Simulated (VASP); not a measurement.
# AcCl2 (P-3m1) in VASP: relaxation of shape and atoms at fixed volume with PBE

Aim: the relaxation of shape and atoms at fixed volume of AcCl2 with PBE.

Program: VASP 6.6.1. These are calculated values, not measurements. Logs are shortened: lines on timing, memory, paths and dates and some standing lists are left out, and cuts for length are marked.

## 1. The cell of the first run

The structure is trigonal, space group P-3m1 (No. 164). The conventional cell has a = 4.123 Å, b = 4.123 Å, c = 7.788 Å, α = 90.00°, β = 90.00°, γ = 120.00°. Ac (site symmetry -3m) has 6 Cl at 3.01 Å and 6 Ac at 4.12 Å within 4.2 Å. Within 4.2 Å of Cl (site symmetry 3m) lie 3 Ac at 3.01 Å and 6 Cl at 4.12 Å.

## 2. Relaxation of shape and atoms at fixed volume, PBE (38.22 Å³/atom)

Input file INCAR:

```
PREC     = Accurate       # precision mode
ENCUT    = 600            # plane-wave cutoff, eV
EDIFF    = 1E-6           # SCF threshold, eV
ISMEAR   = 0              # smearing method
SIGMA    = 0.05           # smearing width, eV
LREAL    = False          # projectors in reciprocal space
LASPH    = True           # aspherical terms in the spheres
NELM     = 100            # most SCF steps
ALGO     = Normal         # electronic algorithm
ISIF     = 4              # what is computed and relaxed
LWAVE    = False          # write WAVECAR
LCHARG   = False          # write CHGCAR
GGA      = PE             # functional
IBRION   = 2              # ionic algorithm
NSW      = 60             # ionic steps
EDIFFG   = -0.01          # ionic threshold
```

Input file KPOINTS:

```
regular mesh
0
Gamma
  6 6 4
```

Input file POSCAR:

```
AcCl2
1.0
    4.1234394767      0.0000000001      0.0000000000
   -2.0617197384      3.5710033377      0.0000000000
    0.0000000000      0.0000000000      7.7878674681
Ac Cl
1 2
Direct
    0.0000000000      0.0000000000      0.0000000000
    0.3333333333      0.6666666667      0.2359069866
    0.6666666667      0.3333333333      0.7640930134
```

Potentials or basis: VASP PAW PBE potentials, release 64 (Ac, Cl).

The run is started by

```console
cat potpaw_PBE.64/Ac/POTCAR potpaw_PBE.64/Cl/POTCAR > POTCAR
mpirun -np 1 vasp_std > vasp.out
```

OUTCAR:

```text
PREC = Accurate
   ENCUT = 600
   EDIFF = 1E-6
   ISMEAR = 0
   LREAL = False
   LASPH = True
   NELM = 100
   ISIF = 4
   GGA = PE
   IBRION = 2
   NSW = 60
   EDIFFG = -0.01

 ion  position               nearest neighbor table
   1  0.000  0.000  0.000-   2 3.01   3 3.01   2 3.01   3 3.01   3 3.01   2 3.01
   2  0.333  0.667  0.236-   1 3.01   1 3.01   1 3.01
   3  0.667  0.333  0.764-   1 3.01   1 3.01   1 3.01

  LATTYP: Found a hexagonal cell.
 ALAT       =     4.1234394767
 C/A-ratio  =     1.8886823760

  Lattice vectors:

 A1 = (   4.1234394767,   0.0000000001,   0.0000000000)
 A2 = (  -2.0617197384,   3.5710033377,   0.0000000000)
 A3 = (   0.0000000000,   0.0000000000,   7.7878674681)

Analysis of symmetry for initial positions (statically):
=====================================================================
 Subroutine PRICEL returns:
 Original cell was already a primitive cell.

 Routine SETGRP: Setting up the symmetry group for a
 hexagonal supercell.

 Subroutine GETGRP returns: Found 12 space group operations
 (whereof 12 operations were pure point group operations)
 out of a pool of 24 trial point group operations.

The static configuration has the point symmetry D_3d.

Analysis of symmetry for dynamics (positions and initial velocities):
=====================================================================
 Subroutine PRICEL returns:
 Original cell was already a primitive cell.

 Routine SETGRP: Setting up the symmetry group for a
 hexagonal supercell.

 Subroutine GETGRP returns: Found 12 space group operations
 (whereof 12 operations were pure point group operations)
 out of a pool of 24 trial point group operations.

The dynamic configuration has the point symmetry D_3d.

 Subroutine INISYM returns: Found 12 space group operations
 (whereof 12 operations are pure point group operations),
 and found     1 'primitive' translations

----------------------------------------------------------------------------------------

                                     Primitive cell

  volume of cell :     114.6749

  direct lattice vectors                    reciprocal lattice vectors
     4.123439477  0.000000000  0.000000000     0.242515988  0.140016671  0.000000000
    -2.061719738  3.571003338  0.000000000    -0.000000000  0.280033342  0.000000000
     0.000000000  0.000000000  7.787867468     0.000000000  0.000000000  0.128404856

  length of vectors
     4.123439477  4.123439477  7.787867468     0.280033342  0.280033342  0.128404856

  position of ions in fractional coordinates (direct lattice)
     0.000000000  0.000000000  0.000000000
     0.333333333  0.666666667  0.235906987
     0.666666667  0.333333333  0.764093013

  ion indices of the primitive-cell ions
   primitive index   ion index
                 1           1
                 2           2
                 3           3

----------------------------------------------------------------------------------------

 KPOINTS: regular mesh

Automatic generation of k-mesh.
 Grid dimensions read from file:
 generate k-points for:    6    6    4

 Generating k-lattice:

  Cartesian coordinates                     Fractional coordinates (reciprocal lattice)
     0.040419331  0.023336112  0.000000000     0.166666667 -0.000000000  0.000000000
    -0.000000000  0.046672224  0.000000000    -0.000000000  0.166666667  0.000000000
     0.000000000  0.000000000  0.032101214     0.000000000  0.000000000  0.250000000

  Length of vectors
     0.046672224  0.046672224  0.032101214

  Shift w.r.t. Gamma in fractional coordinates (k-lattice)
     0.000000000  0.000000000  0.000000000

 Subroutine IBZKPT returns following result:
 ===========================================

 Found     24 irreducible k-points:

 Following reciprocal coordinates:
            Coordinates               Weight
  0.000000  0.000000  0.000000      1.000000
  0.166667 -0.000000  0.000000      6.000000
  0.333333 -0.000000  0.000000      6.000000
  0.500000  0.000000  0.000000      3.000000
  0.166667  0.166667  0.000000      6.000000
  0.333333  0.166667  0.000000     12.000000
[... 16 lines left out ...]
  0.333333  0.166667  0.500000     12.000000
  0.333333  0.333333  0.500000      2.000000
   k-points           NKPTS =     24   k-points in BZ     NKDIM =     24   number of bands    NBANDS=     16
   number of dos      NEDOS =    301   number of ions     NIONS =      3
   total plane-waves  NPLWV =  82944
   dimension x,y,z NGX =    36 NGY =   36 NGZ =   64
   dimension x,y,z NGXF=    72 NGYF=   72 NGZF=  128
   ions per type =               1   2
   NGX,Y,Z   is equivalent  to a cutoff of  14.51, 14.51, 13.66 a.u.
   NGXF,Y,Z  is equivalent  to a cutoff of  29.03, 29.03, 27.32 a.u.
 SYSTEM =  unknown system
   PREC   = accura    normal or accurate (medium, high low for compatibility)
   ISTART =      0    job   : 0-new  1-cont  2-samecut
   ICHARG =      2    charge: 1-file 2-atom 10-const
   ISPIN  =      1    spin polarized calculation?
   LNONCOLLINEAR =      F non collinear calculations
   LSORBIT =      F    spin-orbit coupling
   LASPH  =      T    aspherical Exc in radial PAW
   ENCUT  =  600.0 eV  44.10 Ry    6.64 a.u.   8.24  8.24 15.55*2*pi/ulx,y,z
   NELM   =    100;   NELMIN=  2; NELMDL= -5     # of ELM steps
   EDIFF  = 0.1E-05   stopping-criterion for ELM
   LREAL  =      F    real-space projection
   EDIFFG = -.1E-01   stopping-criterion for IOM
   NSW    =     60    number of steps for IOM
   IBRION =      2    ionic relax: 0-MD 1-quasi-New 2-CG
   NFREE  =      1    steps in history (QN), initial steepest desc. (CG)
   ISIF   =      4    stress and relaxation
   ISYM   =      2    0-nonsym 1-usesym 2-fastsym
   POTIM  = 0.5000    time-step for ionic-motion
   TEBEG  =    0.0;   TEEND  =   0.0 temperature during run
   PSTRESS=    0.0 pullay stress
   NELECT =      25.0000    total number of electrons
   NUPDOWN=      -1.0000    fix difference up-down
   EMIN   =  10.00;   EMAX   =-10.00  energy-range for DOS
   EFERMI =   0.00;   METHOD = LEGACY
   ISMEAR =     0;   SIGMA  =   0.05  broadening in eV -4-tet -1-fermi 0-gaus
   EFERMI_NEDOS =   21; number of points for ismear=-14 and -15
   IALGO  =     38    algorithm
   IMIX   =      4    mixing-type and parameters
     AMIX     =   0.40;   BMIX     =  1.00
     AMIX_MAG =   1.60;   BMIX_MAG =  1.00
  volume/ion in A,a.u.               =      38.22       257.95
  Fermi-wavevector in a.u.,A,eV,Ry     =   0.985293  1.861934 13.208565  0.970802
  Thomas-Fermi vector in A             =   2.116589
   LORBIT       =      0    0 simple, 1 ext, 2 COOP (PROOUT), +10 PAW based schemes
   GGA     = PE    functional components
   LHFCALC =     F    Hartree Fock is set to
   AEXX    =    0.0000 exact exchange contribution
   IVDW    =     0    specifies the selected vdW correction
   LEPSILON=     F    determine dielectric tensor
   LRPA    =     F    only Hartree local field effects (RPA)
 conjugate gradient relaxation of ions
 non-spin polarized calculation
 Gauss-broadening in eV      SIGMA  =   0.05
  energy-cutoff  :      600.00
  volume of cell :      114.67
 maximum number of plane-waves:      3870
 NGX is ok and might be reduce to    36
   NGX = 17   NGY = 17   NGZ = 31

--------------------------------------- Ionic step        1  -------------------------------------------

 number of electron      25.0000001 magnetization

 Free energy of the ion-electron system (eV)
  ---------------------------------------------------
  ext. energy  EPLUGINS =         0.00000000
  ---------------------------------------------------
  free energy    TOTEN  =       -13.59691628 eV

  energy without entropy =      -13.58909976  energy(sigma->0) =      -13.59300802

------------------------ aborting loop because EDIFF is reached ----------------------------------------

  FORCE on cell =-STRESS in cart. coord.  units (eV):
  Direction    XX          YY          ZZ          XY          YZ          ZX
  --------------------------------------------------------------------------------------
  -------------------------------------------------------------------------------------
  Total       -0.0829272     -0.0829272     -0.1182795     -0.0000000     -0.0000000     -0.0000000
  in kB       -1.1586148     -1.1586148     -1.6525390     -0.0000000     -0.0000000     -0.0000000
  external PRESSURE =      -1.3232562 kB  Pullay stress =       0.0000000 kB

 VOLUME and BASIS-vectors are now :
 -----------------------------------------------------------------------------
  energy-cutoff  :      600.00
  volume of cell :      114.67
      direct lattice vectors                 reciprocal lattice vectors
     4.123439477  0.000000000  0.000000000     0.242515988  0.140016671  0.000000000
    -2.061719738  3.571003338  0.000000000    -0.000000000  0.280033342  0.000000000
     0.000000000  0.000000000  7.787867468     0.000000000  0.000000000  0.128404856

 POSITION                                       TOTAL-FORCE (eV/Angst)
 -----------------------------------------------------------------------------------
      0.00000      0.00000      0.00000        -0.000000      0.000000     -0.000000
     -0.00000      2.38067      1.83721         0.000000      0.000000     -0.020312
      2.06172      1.19033      5.95066        -0.000000     -0.000000      0.020312
 -----------------------------------------------------------------------------------
    total drift:                                0.000000     -0.000000      0.000000

  FREE ENERGIE OF THE ION-ELECTRON SYSTEM (eV)
  ---------------------------------------------------
  free  energy   TOTEN  =       -13.5969162763 eV
[... 17 lines left out ...]
 VOLUME and BASIS-vectors are now :
 -----------------------------------------------------------------------------
  energy-cutoff  :      600.00
  volume of cell :      114.67
      direct lattice vectors                 reciprocal lattice vectors
     4.124221012  0.000000000 -0.000000000     0.242470032  0.139990138  0.000000000
    -2.062110506  3.571680167  0.000000000    -0.000000000  0.279980276  0.000000000
    -0.000000000 -0.000000000  7.784916162     0.000000000 -0.000000000  0.128453535

 POSITION                                       TOTAL-FORCE (eV/Angst)
 -----------------------------------------------------------------------------------
      4.12422      0.00000      7.78492        -0.000000     -0.000000     -0.000000
     -0.00000      2.38112      1.83554         0.000000      0.000000     -0.014135
      2.06211      1.19056      5.94938        -0.000000     -0.000000      0.014135
 -----------------------------------------------------------------------------------
    total drift:                                0.000000     -0.000000      0.000000

  FREE ENERGIE OF THE ION-ELECTRON SYSTEM (eV)
  ---------------------------------------------------
  free  energy   TOTEN  =       -13.5969621667 eV

  energy  without entropy=      -13.5891546840  energy(sigma->0) =      -13.59305843

--------------------------------------- Ionic step        3  -------------------------------------------

 number of electron      25.0000001 magnetization

 Free energy of the ion-electron system (eV)
  ---------------------------------------------------
  ext. energy  EPLUGINS =         0.00000000
  ---------------------------------------------------
  free energy    TOTEN  =       -13.59700513 eV

  energy without entropy =      -13.58922406  energy(sigma->0) =      -13.59311460

 E-fermi :   3.7076     XC(G=0):  -7.5673

 val. band max:        3.6900902947   @ k =   0.3333   0.1667   0.0000
 cond. band min:       3.7126236631   @ k =   0.0000   0.0000   0.0000
 fundamental gap:      0.0225333684
 Fermi energy:         3.7075831670

 k-point     1 :       0.0000    0.0000    0.0000
  band No.  band energies     occupation
      1     -32.6199      2.00000
      2     -14.2131      2.00000
      3     -13.4003      2.00000
      4     -12.0885      2.00000
      5     -12.0885      2.00000
      6     -11.3124      2.00000
[... 8 lines left out ...]
     15       5.1052      0.00000
     16       5.1052      0.00000

 k-point     2 :       0.1667   -0.0000    0.0000
  band No.  band energies     occupation
      1     -32.6086      2.00000
      2     -14.0819      2.00000
      3     -13.6288      2.00000
      4     -12.1436      2.00000
      5     -11.9933      2.00000
      6     -11.4787      2.00000
[... 8 lines left out ...]
     15       5.4224      0.00000
     16       5.4828      0.00000
[... 429 lines left out ...]
 VOLUME and BASIS-vectors are now :
 -----------------------------------------------------------------------------
  energy-cutoff  :      600.00
  volume of cell :      114.67
      direct lattice vectors                 reciprocal lattice vectors
     4.125967806  0.000000000 -0.000000000     0.242367378  0.139930871  0.000000000
    -2.062983903  3.573192935  0.000000000    -0.000000000  0.279861742  0.000000000
    -0.000000000 -0.000000000  7.778325825     0.000000000 -0.000000000  0.128562370

 POSITION                                       TOTAL-FORCE (eV/Angst)
 -----------------------------------------------------------------------------------
     -0.00000      0.00000      0.00000         0.000000      0.000000      0.000000
     -0.00000      2.38213      1.83180         0.000000      0.000000     -0.001341
      2.06298      1.19106      5.94653        -0.000000     -0.000000      0.001341
 -----------------------------------------------------------------------------------
    total drift:                               -0.000000      0.000000      0.000000

  FREE ENERGIE OF THE ION-ELECTRON SYSTEM (eV)
  ---------------------------------------------------
  free  energy   TOTEN  =       -13.5970051282 eV

  energy  without entropy=      -13.5892240629  energy(sigma->0) =      -13.59311460

 reached required accuracy - stopping structural energy minimisation
```

Run time: 95 s. Hardware: 1 thread of Intel Xeon Platinum 8488C (Sapphire Rapids), shared host; peak memory 0.33 GiB.

What came out:

- Free energy: -13.5970 eV
- Energy gained by relaxing: 0.0 meV/atom
- Ionic steps: 3
- Pressure after relaxing: -0.1 GPa
- Band gap on the k mesh: zero (an odd number of electrons rules out a gap without spin polarisation)

Final structure:
```cif
data_structure
_symmetry_space_group_name_H-M 'P 1'
_symmetry_Int_Tables_number 1
_cell_length_a 4.1260
_cell_length_b 4.1260
_cell_length_c 7.7783
_cell_angle_alpha 90.000
_cell_angle_beta 90.000
_cell_angle_gamma 120.000
_cell_volume 114.67
loop_
_atom_site_label
_atom_site_type_symbol
_atom_site_fract_x
_atom_site_fract_y
_atom_site_fract_z
_atom_site_occupancy
Ac1 Ac 0.00000 0.00000 0.00000 1
Cl1 Cl 0.33333 0.66667 0.23550 1
Cl2 Cl 0.66667 0.33333 0.76450 1
```

Levels at points of the mesh, in eV from the Fermi level:
```tsv
k point	band 10	band 11	band 12	band 13	band 14	band 15
(0.00, 0.00, 0.00)	-5.04	-4.82	-4.82	0.01	1.26	1.40
(0.50, 0.00, 0.00)	-5.24	-4.91	-4.86	-0.52	2.55	3.37
(0.00, 0.00, 0.50)	-5.27	-4.83	-4.83	0.35	1.39	1.39
(0.50, 0.00, 0.50)	-5.24	-4.87	-4.83	-0.52	2.51	3.22
```

Caveat: spin-orbit coupling is left out, which moves the levels of the heavy elements; this functional lacks dispersion, which binds layers or chains, so the pressure and a relaxed spacing across them are unreliable; an odd number of electrons without spin polarisation forces a metal; a magnetic or distorted state may lie lower.

The gap in the log of VASP goes by the Fermi energy; the results here count the filled bands.